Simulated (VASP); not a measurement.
Crystal: Mg2CdS3.

```xyz
6
Lattice="6.3426 0.0000 0.0000 -3.1713 5.4929 0.0000 0.0000 0.0000 3.6606" Properties=species:S:1:pos:R:3 pbc="T T T"
Mg    0.0000    3.6619    1.8303
Mg    3.1713    1.8310    1.8303
Cd    0.0000    0.0000    1.8303
S     1.5857    2.7464    0.0000
S     3.1713    0.0000    0.0000
S    -1.5857    2.7464    0.0000
```

The cell was generated, and may not be a known phase.

- Program: VASP 6.6.1
- Task: relaxation of cell and atoms
- Functional: PBE
- Potentials or basis: VASP PAW PBE potentials, release 64 (Mg, Cd, S)
- Cutoff: 600 eV
- k mesh: 2 × 2 × 3
- Occupations: gaussian, width 0.15 eV
- Spin: no spin polarisation

At the start: pressure 0.8 GPa; volume 21.26 Å³/atom.

Question: Where does the relaxation end?

Answer: Over 5 steps the energy falls by 28.1 meV/atom and the volume is 22.22 Å³/atom (+4.5 %); space group P6/mmm (No. 191, to 0.1 Å) before and after.

Step by step:
```
step  energy change (eV)  largest force (eV/Å)  pressure (GPa)  volume (Å³)
   1              0.0000                0.0000            0.81       127.53
   2             -0.0613                0.0000            0.41       129.50
   3             -0.1619                0.0000           -0.82       135.17
   4             -0.1665                0.0000            0.38       132.31
   5             -0.1684                0.0000           -0.07       133.33
```

Final structure:
```cif
data_structure
_symmetry_space_group_name_H-M 'P 1'
_symmetry_Int_Tables_number 1
_cell_length_a 6.6867
_cell_length_b 6.6867
_cell_length_c 3.4434
_cell_angle_alpha 90.000
_cell_angle_beta 90.000
_cell_angle_gamma 120.000
_cell_volume 133.33
loop_
_atom_site_label
_atom_site_type_symbol
_atom_site_fract_x
_atom_site_fract_y
_atom_site_fract_z
_atom_site_occupancy
Mg1 Mg 0.33333 0.66667 0.50000 1
Mg2 Mg 0.66667 0.33333 0.50000 1
Cd1 Cd 0.00000 0.00000 0.50000 1
S1 S 0.50000 0.50000 0.00000 1
S2 S 0.50000 0.00000 0.00000 1
S3 S 0.00000 0.50000 0.00000 1
```

Caveat: the k points lie up to 0.61 Å⁻¹ apart in the final cell.

Time and hardware: the PBE cell relaxation behind this (6 atoms in its input) took 2.5 min (wall time) on one MPI rank of Intel Xeon 8481C. Command: `mpirun -np 1 vasp_std > vasp.out`. The host was shared with other jobs.
